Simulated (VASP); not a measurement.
# Mg (Im-3m) in VASP: settings compared

Aim: see how the results for Mg move with the level of theory and the settings. Levels: PBEsol, r2SCAN. Tasks: single point.

Everything below comes from runs of VASP 6.6.1. Logs are shortened: lines on timing, memory, paths and dates and some standing lists are left out, and cuts for length are marked.

### Step 1. The cell of the first run

It takes space group Im-3m (No. 229, cubic). The conventional cell has a = 2.953 Å, b = 2.953 Å, c = 2.953 Å, α = 90.00°, β = 90.00°, γ = 90.00°. Mg (site symmetry m-3m) has 14 Mg at 2.56 to 2.95 Å within 3.4 Å.

This isn't the form of Mg at room conditions, which is hcp.

### Step 2. Single point, PBEsol

Contents of INCAR:

```
SYSTEM = Mg
  PREC = Accurate
  ENCUT = 600
  EDIFF = 1E-6
  ISMEAR = -1
  SIGMA = 0.03
  LREAL = .False.
  LASPH = .True.
  NELM = 120
  ALGO = Normal
  ISIF = 2
  LWAVE = .False.
  LCHARG = .False.
  GGA = PS
  NBANDS = 7
  GGA_COMPAT = .False.
```

Contents of KPOINTS:

```
regular mesh
0
Gamma
  19 19 19
  0 0 0
```

Contents of POSCAR:

```
Mg
1.0
   -1.4765000000      1.4765000000      1.4765000000
    1.4765000000     -1.4765000000      1.4765000000
    1.4765000000      1.4765000000     -1.4765000000
Mg
1
Direct
    0.0000000000      0.0000000000      0.0000000000
```

Potentials or basis: VASP PAW PBE potentials, release 64 (Mg).

The run is started by

```
> cat potpaw_PBE.64/Mg/POTCAR > POTCAR
> mpirun -np 1 vasp_std > vasp.out
```

OUTCAR:

```text
SYSTEM = Mg
   PREC = Accurate
   ENCUT = 600
   EDIFF = 1E-6
   ISMEAR = -1
   LREAL = .False.
   LASPH = .True.
   NELM = 120
   ISIF = 2
   GGA = PS

 ion  position               nearest neighbor table
   1  0.000  0.000  0.000-

  LATTYP: Found a body centered cubic cell.
 ALAT       =     2.9530000000

  Lattice vectors:

 A1 = (  -1.4765000000,   1.4765000000,   1.4765000000)
 A2 = (   1.4765000000,  -1.4765000000,   1.4765000000)
 A3 = (   1.4765000000,   1.4765000000,  -1.4765000000)

Analysis of symmetry for initial positions (statically):
=====================================================================
 Subroutine PRICEL returns:
 Original cell was already a primitive cell.

 Routine SETGRP: Setting up the symmetry group for a
 body centered cubic supercell.

 Subroutine GETGRP returns: Found 48 space group operations
 (whereof 48 operations were pure point group operations)
 out of a pool of 48 trial point group operations.

The static configuration has the point symmetry O_h .

Analysis of symmetry for dynamics (positions and initial velocities):
=====================================================================
 Subroutine PRICEL returns:
 Original cell was already a primitive cell.

 Routine SETGRP: Setting up the symmetry group for a
 body centered cubic supercell.

 Subroutine GETGRP returns: Found 48 space group operations
 (whereof 48 operations were pure point group operations)
 out of a pool of 48 trial point group operations.

The dynamic configuration has the point symmetry O_h .

 Subroutine INISYM returns: Found 48 space group operations
 (whereof 48 operations are pure point group operations),
 and found     1 'primitive' translations

----------------------------------------------------------------------------------------

                                     Primitive cell

  volume of cell :      12.8754

  direct lattice vectors                    reciprocal lattice vectors
    -1.476500000  1.476500000  1.476500000     0.000000000  0.338638673  0.338638673
     1.476500000 -1.476500000  1.476500000     0.338638673  0.000000000  0.338638673
     1.476500000  1.476500000 -1.476500000     0.338638673  0.338638673  0.000000000

  length of vectors
     2.557373017  2.557373017  2.557373017     0.478907403  0.478907403  0.478907403

  position of ions in fractional coordinates (direct lattice)
     0.000000000  0.000000000  0.000000000

[... 69 lines left out ...]
   ISPIN  =      1    spin polarized calculation?
   LNONCOLLINEAR =      F non collinear calculations
   LSORBIT =      F    spin-orbit coupling
   LASPH  =      T    aspherical Exc in radial PAW
   ENCUT  =  600.0 eV  44.10 Ry    6.64 a.u.   5.11  5.11  5.11*2*pi/ulx,y,z
   NELM   =    120;   NELMIN=  2; NELMDL= -5     # of ELM steps
   EDIFF  = 0.1E-05   stopping-criterion for ELM
   LREAL  =      F    real-space projection
   EDIFFG = 0.1E-04   stopping-criterion for IOM
   NSW    =      0    number of steps for IOM
   IBRION =     -1    ionic relax: 0-MD 1-quasi-New 2-CG
   NFREE  =      0    steps in history (QN), initial steepest desc. (CG)
   ISIF   =      2    stress and relaxation
   ISYM   =      2    0-nonsym 1-usesym 2-fastsym
   POTIM  = 0.5000    time-step for ionic-motion
   TEBEG  =    0.0;   TEEND  =   0.0 temperature during run
   PSTRESS=    0.0 pullay stress
   NELECT =       2.0000    total number of electrons
   NUPDOWN=      -1.0000    fix difference up-down
   EMIN   =  10.00;   EMAX   =-10.00  energy-range for DOS
   EFERMI =   0.00;   METHOD = LEGACY
   ISMEAR =    -1;   SIGMA  =   0.03  broadening in eV -4-tet -1-fermi 0-gaus
   EFERMI_NEDOS =   21; number of points for ismear=-14 and -15
   IALGO  =     38    algorithm
   IMIX   =      4    mixing-type and parameters
     AMIX     =   0.40;   BMIX     =  1.00
     AMIX_MAG =   1.60;   BMIX_MAG =  1.00
  volume/ion in A,a.u.               =      12.88        86.89
  Fermi-wavevector in a.u.,A,eV,Ry     =   0.880031  1.663018 10.537098  0.774455
  Thomas-Fermi vector in A             =   2.000336
   LORBIT       =      0    0 simple, 1 ext, 2 COOP (PROOUT), +10 PAW based schemes
   GGA     = PS    functional components
   LHFCALC =     F    Hartree Fock is set to
   AEXX    =    0.0000 exact exchange contribution
   IVDW    =     0    specifies the selected vdW correction
   LEPSILON=     F    determine dielectric tensor
   LRPA    =     F    only Hartree local field effects (RPA)
 non-spin polarized calculation
  energy-cutoff  :      600.00
  volume of cell :       12.88
 maximum number of plane-waves:       448
   NGX = 11   NGY = 11   NGZ = 11

 number of electron       2.0000000 magnetization

 Free energy of the ion-electron system (eV)
  ---------------------------------------------------
  ext. energy  EPLUGINS =         0.00000000
  ---------------------------------------------------
  free energy    TOTEN  =        -0.53498519 eV

  energy without entropy =       -0.53400462  energy(sigma->0) =       -0.53449490

 E-fermi :   6.5520     XC(G=0): -10.5764

 val. band max:        6.5410456395   @ k =   0.3684   0.1579   0.1053
 cond. band min:       6.5641978733   @ k =  -0.4737  -0.4737   0.2632
 fundamental gap:      0.0231522338
 Fermi energy:         6.5519723647

 k-point     1 :       0.0000    0.0000    0.0000
  band No.  band energies     occupation
      1      -3.3365      2.00000
      2      23.9050      0.00000
      3      23.9050      0.00000
      4      23.9050      0.00000
      5      26.6788      0.00000
      6      26.6788      0.00000
      7      28.4570      0.00000
[... 221 lines left out ...]
 k-point    24 :       0.3158    0.1053    0.0000
  band No.  band energies     occupation
      1       1.4613      2.00000
      2       9.6160      0.00000
      3      15.7580      0.00000
      4      20.8568      0.00000
      5      22.8689      0.00000
      6      26.7781      0.00000
      7      30.3796      0.00000

 [... further k-points ...]
[... 5 lines left out ...]
  --------------------------------------------------------------------------------------
  -------------------------------------------------------------------------------------
  Total        4.9390702      4.9390702      4.9390702     -0.0000000      0.0000000     -0.0000000
  in kB      614.6040746    614.6040746    614.6040746     -0.0000000      0.0000000     -0.0000000
  external PRESSURE =     614.6040746 kB  Pullay stress =       0.0000000 kB

 VOLUME and BASIS-vectors are now :
 -----------------------------------------------------------------------------
  energy-cutoff  :      600.00
  volume of cell :       12.88
      direct lattice vectors                 reciprocal lattice vectors
    -1.476500000  1.476500000  1.476500000     0.000000000  0.338638673  0.338638673
     1.476500000 -1.476500000  1.476500000     0.338638673  0.000000000  0.338638673
     1.476500000  1.476500000 -1.476500000     0.338638673  0.338638673  0.000000000

 POSITION                                       TOTAL-FORCE (eV/Angst)
 -----------------------------------------------------------------------------------
      0.00000      0.00000      0.00000         0.000000      0.000000     -0.000000
 -----------------------------------------------------------------------------------
    total drift:                               -0.000000     -0.000000      0.000000

  FREE ENERGIE OF THE ION-ELECTRON SYSTEM (eV)
  ---------------------------------------------------
  free  energy   TOTEN  =        -0.5349851858 eV

  energy  without entropy=       -0.5340046227  energy(sigma->0) =       -0.53449490
```

OSZICAR:

```text
N       E                     dE             d eps       ncg     rms          rms(c)
DAV:   1     0.634808119879E+00    0.63481E+00   -0.99234E+02  3304   0.234E+02
DAV:   2    -0.573634791340E+00   -0.12084E+01   -0.11737E+01  4368   0.162E+01
DAV:   3    -0.576626236388E+00   -0.29914E-02   -0.29906E-02  3724   0.956E-01
DAV:   4    -0.576630193897E+00   -0.39575E-05   -0.39576E-05  4396   0.247E-02
DAV:   5    -0.576630202971E+00   -0.90742E-08   -0.85972E-08  3787   0.807E-04    0.765E-01
DAV:   6    -0.551229365925E+00    0.25401E-01   -0.25242E-04  3710   0.123E-01    0.486E-01
DAV:   7    -0.535135028196E+00    0.16094E-01   -0.71433E-04  3388   0.209E-01    0.191E-02
DAV:   8    -0.534997088749E+00    0.13794E-03   -0.19712E-05  3941   0.295E-02    0.578E-03
DAV:   9    -0.534985102166E+00    0.11987E-04   -0.42425E-06  3598   0.126E-02    0.689E-04
DAV:  10    -0.534985185824E+00   -0.83659E-07   -0.74168E-08  1820   0.175E-03
   1 F= -.53498519E+00 E0= -.53449490E+00  d E =-.980563E-03
```

stdout:

```text
POSCAR found type information on POSCAR Mg
 POSCAR found :  1 types and       1 ions
 scaLAPACK will be used
 -----------------------------------------------------------------------------
|                                                                             |
|                                                                             |
|     You enforced a specific xc type in the INCAR file but a different       |
|     I HOPE YOU KNOW WHAT YOU ARE DOING!                                     |
|                                                                             |
 -----------------------------------------------------------------------------

 LDA part: xc-table for (Slater+PW92), standard interpolation
 POSCAR, INCAR and KPOINTS ok, starting setup
 FFT: planning ... GRIDC
 FFT: planning ... GRID_SOFT
 FFT: planning ... GRID
 WAVECAR not read
 entering main loop
```

It took 14 s on 1 thread of AMD EPYC 7R43 (Zen 3), shared host; peak memory 0.11 GiB.

What came out:

```yaml
Free_energy: -0.5350 eV
Pressure: 61.5 GPa
Band_gap_on_the_k_mesh: zero (bands 1 and 2 overlap by 4.21 eV)
```

Levels at points of the mesh, in eV from the Fermi level:
```tsv
k point	band 1	band 2	band 3	band 4
(0.00, 0.00, 0.00)	-9.89	17.35	17.35	17.35
```

Caveat: the cell stands under pressure; the PAW data sets were made with another functional, which shifts forces and pressure a little.

### Step 3. Single point, r2SCAN

POSCAR is that of step 2.

Contents of INCAR.step1:

```
  PREC = Accurate
  ENCUT = 660
  ISMEAR = -1
  SIGMA = 0.03
  LREAL = False
  LASPH = True
  NELM = 120
  NBANDS = 7
  GGA = PE
  ALGO = Normal
  EDIFF = 1E-5
  LWAVE = True
  LCHARG = False
  GGA_COMPAT = False
```

Contents of INCAR.step2:

```
  PREC = Accurate
  ENCUT = 660
  EDIFF = 1E-6
  ISMEAR = -1
  SIGMA = 0.03
  LREAL = False
  LASPH = True
  NELM = 120
  ALGO = Normal
  ISIF = 2
  LWAVE = False
  LCHARG = True
  METAGGA = R2SCAN
  LMIXTAU = True
  LELF = True
  LVHAR = True
  NBANDS = 7
  ISTART = 1
  GGA_COMPAT = False
```

Contents of KPOINTS:

```
Automatic mesh
0
Gamma
  19 19 19
```

Potentials or basis: VASP PAW PBE potentials, release 64 (Mg).

The run is started by

```
> cat potpaw_PBE.64/Mg/POTCAR > POTCAR
> cp INCAR.step1 INCAR
> mpirun -np 1 vasp_std > vasp.out
> cp INCAR.step2 INCAR
> mpirun -np 1 vasp_std > vasp.out
```

It took 93 s on 1 thread of AMD EPYC 7R43 (Zen 3), shared host; peak memory 0.14 GiB.

The run converged. Its results:

- Free energy: -2.9264 eV
- Pressure: 63.4 GPa
- Band gap on the k mesh: zero (bands 1 and 2 overlap by 4.30 eV)

Levels at points of the mesh, in eV from the Fermi level:
```csv
k point,band 1,band 2,band 3,band 4,band 5,band 6
"(0.00, 0.00, 0.00)",-10.42,18.49,18.49,18.49,21.35,21.35
```

Caveat: the cell stands under pressure; the PAW data sets were made with another functional, which shifts forces and pressure a little.

The gap in the log of VASP goes by the Fermi energy; the results here count the filled bands.